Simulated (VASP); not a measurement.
Here is a VASP 6.6.1 calculation.

The input INCAR:

```
PREC = Accurate
ENCUT = 500
EDIFF = 1E-6
ISMEAR = -1
SIGMA = 0.1
LREAL = False
LASPH = True
NELM = 120
ALGO = Normal
ISIF = 2
LWAVE = False
LCHARG = False
GGA = RE
NBANDS = 32
GGA_COMPAT = False
```

The input KPOINTS:

```
regular mesh
0
Gamma
  4 4 4
```

Contents of POSCAR:

```
Sn3Se
1.0
    5.7385983104      0.0000000000      0.0000000000
    0.0000000000      5.7385983104      0.0000000000
    0.0000000000      0.0000000000      5.7385983104
Se Sn
1 3
Direct
    0.0000000000      0.0000000000      0.0000000000
    0.5000000000      0.0000000000      0.0000000000
    0.0000000000      0.0000000000      0.5000000000
    0.0000000000      0.5000000000      0.0000000000
```

Potentials or basis: VASP PAW PBE potentials, release 64 (Se, Sn_d).

Run with:

```bash
$ cat potpaw_PBE.64/Se/POTCAR potpaw_PBE.64/Sn_d/POTCAR > POTCAR
$ mpirun -np 1 vasp_std > vasp.out
```

(1) What does it give for the pressure?

(2) What does it give for the band gap on the k mesh?

Results:

(1) 0.2 GPa.

(2) zero (bands 24 and 25 overlap by 1.63 eV).

Caveat: the PAW data sets were made with another functional, which shifts forces and pressure a little; spin-orbit coupling is left out, which moves the levels of the heavy elements.

Run time: the revPBE single point behind this (4 atoms in its input) took 47 s (wall time) on one MPI rank of Intel Xeon (Emerald Rapids). The host was shared, so the time is rough.
